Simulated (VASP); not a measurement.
Here is a VASP 6.6.1 calculation.

File INCAR:

```
SYSTEM = Hf6C7
PREC = Accurate
ENCUT = 520
EDIFF = 1E-6
ISMEAR = 1
SIGMA = 0.1
LREAL = .False.
LASPH = .True.
NELM = 120
ALGO = Normal
ISIF = 2
LWAVE = .False.
LCHARG = .False.
LDIPOL = .True.
IDIPOL = 3
DIPOL = 0.5 0.5 0.543
GGA = PS
IVDW = 12
NBANDS = 107
GGA_COMPAT = .False.
NELMDL = -8
```

File KPOINTS:

```
regular mesh
0
Gamma
  4 4 1
  0 0 0
```

POSCAR

```
Hf6C7
1.0
    6.1459256270      2.1290110891      0.0000000000
   -4.9167405016      4.2580221782      0.0000000000
    0.0000000000      0.0000000000     21.8302564866
Hf C
12 14
Direct
    0.3333333333      0.1666666667      0.3206558752
    0.3333333333      0.6666666667      0.3206558752
    0.8333333333      0.1666666667      0.3206558752
    0.8333333333      0.6666666667      0.3206558752
    0.1621753732      0.3317049437      0.4268749872
    0.1666666667      0.8333333333      0.4243370623
    0.6682950563      0.3304704294      0.4268749872
    0.6695295706      0.8378246268      0.4268749872
    0.3309535486      0.1617089006      0.5386768020
    0.3307553520      0.6690464514      0.5386768020
    0.8333333333      0.1666666667      0.5452684531
    0.8382910994      0.6692446480      0.5386768020
    0.1666666667      0.8333333333      0.6374430454
    0.3098346201      0.2606546211      0.6433420524
    0.4508200010      0.6901653799      0.6433420524
    0.5959985503      0.1205432855      0.6407559338
    0.7393453789      0.5491799990      0.6433420524
    0.8794567145      0.9754552648      0.6407559338
    0.0245447352      0.4040014497      0.6407559338
    0.2157820241      0.6429695254      0.6435484464
    0.3570304746      0.0728124987      0.6435484464
    0.5000000000      0.5000000000      0.6373048316
    0.6421567792      0.9291202197      0.6407516951
    0.7869634406      0.3578432208      0.6407516951
    0.9271875013      0.7842179759      0.6435484464
    0.0708797803      0.2130365594      0.6407516951
```

Potentials or basis: VASP PAW PBE potentials, release 64 (Hf_pv, C).

Run with:

```console
$ cat potpaw_PBE.64/Hf_pv/POTCAR potpaw_PBE.64/C/POTCAR > POTCAR
$ mpirun -np 1 vasp_std > vasp.out
```

Task: Predict the largest force.

Result: 0.067 eV/Å.

Task: Predict the dispersion energy per atom.

Result: -0.215 eV.

Task: Estimate the band gap on the k mesh.

Result: Zero (bands 88 and 89 overlap by 0.86 eV).

Forces on the atoms (eV/Å):
```
Hf  -0.015  0.049  0.031
Hf   0.050 -0.012  0.031
Hf   0.000  0.000  0.067
Hf  -0.035 -0.037  0.031
Hf  -0.006 -0.005 -0.022
Hf   0.000  0.000 -0.032
Hf   0.007 -0.003 -0.022
Hf  -0.001  0.008 -0.022
Hf   0.001 -0.029  0.041
Hf  -0.026  0.013  0.041
Hf   0.000  0.000  0.053
Hf   0.024  0.016  0.041
C    0.000  0.000 -0.022
C   -0.006 -0.009 -0.003
C   -0.005  0.009 -0.003
C    0.003 -0.006 -0.028
C    0.010 -0.001 -0.003
C    0.004  0.005 -0.028
C   -0.006  0.001 -0.028
C   -0.003 -0.011 -0.008
C    0.011  0.003 -0.008
C    0.000  0.000 -0.043
C   -0.002 -0.006 -0.019
C   -0.004  0.005 -0.019
C   -0.008  0.008 -0.008
C    0.006  0.001 -0.019
```

Caveat: the PAW data sets were made with another functional, which shifts forces and pressure a little; spin-orbit coupling is left out, which moves the levels of the heavy elements.

Time and hardware: the PBEsol+D3(BJ) single point behind this (26 atoms in its input) took 48 min on one MPI rank of virtual AMD Turin. The host was shared with other jobs, which can slow a run.
